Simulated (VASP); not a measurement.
Input of a VASP 6.6.1 run:

INCAR

```
SYSTEM = AlCo
  PREC = Accurate
  ENCUT = 520
  EDIFF = 1E-6
  ISMEAR = 0
  SIGMA = 0.15
  LREAL = .FALSE.
  LASPH = .TRUE.
  NELM = 60
  ALGO = Fast
  ISIF = 2
  LWAVE = .FALSE.
  LCHARG = .FALSE.
  GGA = PE
  IBRION = 2
  NSW = 100
  EDIFFG = -0.01
```

KPOINTS

```
Automatic mesh
0
G
  12 12 12
  0 0 0
```

Contents of POSCAR:

```
AlCo
1.0
    2.9038977974      0.0828841438      0.0566579329
    0.0828841438      2.9337596159      0.0683609667
    0.0566579329      0.0683609667      2.6378098121
Al Co
1 1
Direct
   -0.0661374879     -0.0130417050      0.0063988235
    0.5661374879      0.5130417050      0.4936011765
```

Potentials or basis: VASP PAW PBE potentials, release 64 (Al, Co).

Run with:

```console
$ cat potpaw_PBE.64/Al/POTCAR potpaw_PBE.64/Co/POTCAR > POTCAR
$ mpirun -np 1 vasp_std > vasp.out
```

Q: Estimate the band gap on the k mesh.

A: Zero (bands 6 and 7 overlap by 2.06 eV).

Q: Predict the energy gained by relaxing.

A: 299.6 meV/atom.

Forces on the atoms (eV/Å):
```
Al   0.002  0.000  0.002
Co  -0.002  0.000 -0.002
```

Caveat: the run has no spin polarisation. Spin polarisation is off, so any magnetic state and its effect on volume and gap are missing.

The PBE relaxation behind this (2 atoms in its input) needed 3.6 min (wall time) on one MPI rank of Intel Xeon 6975P-C (Granite Rapids). The host was shared with other jobs, which can slow a run.
